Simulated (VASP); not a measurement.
Crystal: WSe2.

```xyz
6
Lattice="3.3282 0.0000 0.0000 -1.6641 2.8823 0.0000 0.0000 0.0000 12.9847" Properties=species:S:1:pos:R:3 pbc="T T T"
W     1.6641    0.9608    3.2462
W     0.0000    1.9216    9.7385
Se    0.0000    1.9216    4.9559
Se    1.6641    0.9608   11.4483
Se    0.0000    1.9216    1.5364
Se    1.6641    0.9608    8.0288
```

This cell differs from its parent crystal: equal strain along all axes, cell held: +1.5 %.

| Property | Result |
| --- | --- |
| Program | VASP 6.6.1 |
| Task | relaxation of the atoms |
| Functional | PBE |
| Dispersion | D3(BJ) |
| Potentials or basis | VASP PAW PBE potentials, release 64 (W_sv, Se) |
| Cutoff | 520 eV |
| k mesh | 12 × 12 × 2 |
| Occupations | gaussian, width 0.02 eV |
| Spin | no spin polarisation |

At the start: pressure -5.6 GPa; volume 20.76 Å³/atom.

Q: Where does the relaxation end?

A: Over 3 steps the energy falls by 8.2 meV/atom at a fixed cell; space group P6_3/mmc (No. 194, to 0.1 Å) before and after.

Step by step:
| step | energy change (eV) | largest force (eV/Å) | pressure (GPa) |
| --- | --- | --- | --- |
| 1 | 0.0000 | 0.6390 | -5.55 |
| 2 | -0.0475 | 0.1235 | -3.15 |
| 3 | -0.0493 | 0.0011 | -2.59 |

Final structure:
```
W Se
1.0
     3.32823    0.00000    0.00000
    -1.66411    2.88233    0.00000
     0.00000    0.00000   12.98472
W Se
2 4
Direct
  0.66667 0.33333 0.25000
  0.33333 0.66667 0.75000
  0.33333 0.66667 0.37876
  0.66667 0.33333 0.87876
  0.33333 0.66667 0.12124
  0.66667 0.33333 0.62124
```

Caveat: the cell differs from its parent crystal (equal strain along all axes, cell held: +1.5 %).

The PBE+D3(BJ) relaxation behind this (6 atoms in its input) needed 3.6 min on 4 MPI ranks of virtual AMD Turin. Command: `mpirun -np 4 vasp_std > vasp.out`. The host was shared with other jobs, which can slow a run.
